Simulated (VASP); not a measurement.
Set up this calculation in VASP 6.6.1, as the native input.

```yaml
Task: relaxation of cell and atoms
Functional: PBE
Potentials_or_basis: VASP PAW PBE potentials, release 64 (Zn, S)
Cutoff: 500 eV
k_mesh: 10 × 10 × 10
Occupations: gaussian, width 0.02 eV
Spin: no spin polarisation
Dipole_correction: no
Further_INCAR_settings: ALGO = Normal; EDIFF = 1e-07; IBRION = 2; EDIFFG = -0.002; NSW = 100; ISIF = 3
```

The structure of ZnS lies in POSCAR:

```
ZnS
1.0
    0.0000000000      2.7050000000      2.7050000000
    2.7050000000      0.0000000000      2.7050000000
    2.7050000000      2.7050000000      0.0000000000
Zn S
1 1
Direct
    0.0000000000      0.0000000000      0.0000000000
    0.2500000000      0.2500000000      0.2500000000
```

One way to write it, as run:

INCAR

```
PREC = Accurate
ENCUT = 500
EDIFF = 1E-7
ISMEAR = 0
SIGMA = 0.02
LREAL = False
LASPH = True
NELM = 120
ALGO = Normal
ISIF = 3
LWAVE = False
LCHARG = False
GGA = PE
IBRION = 2
NSW = 100
EDIFFG = -0.002
GGA_COMPAT = False
NELMIN = 4
```

KPOINTS

```
regular mesh
0
Gamma
  10 10 10
```

Potentials or basis: VASP PAW PBE potentials, release 64 (Zn, S).

Command:

```bash
$ cat potpaw_PBE.64/Zn/POTCAR potpaw_PBE.64/S/POTCAR > POTCAR
$ mpirun -np 1 vasp_std > vasp.out
```

It gave:

```json
{"Relaxed volume": "20.20 Å³/atom", "Relaxed cell": "a = 3.852 Å, b = 3.852 Å, c = 3.852 Å, α = 60.00°, β = 60.00°, γ = 60.00°", "Space group after relaxing (to 0.1 Å)": "F-43m (No. 216)", "Energy gained by relaxing": "1.9 meV/atom", "Ionic steps": "3", "Pressure after relaxing": "0.0 GPa", "Band gap on the k mesh": "2.01 eV"}
```

It took 42 s on 1 thread of Intel(R) Xeon(R) Processor (Emerald Rapids), on a shared host, peak memory 0.17 GiB.
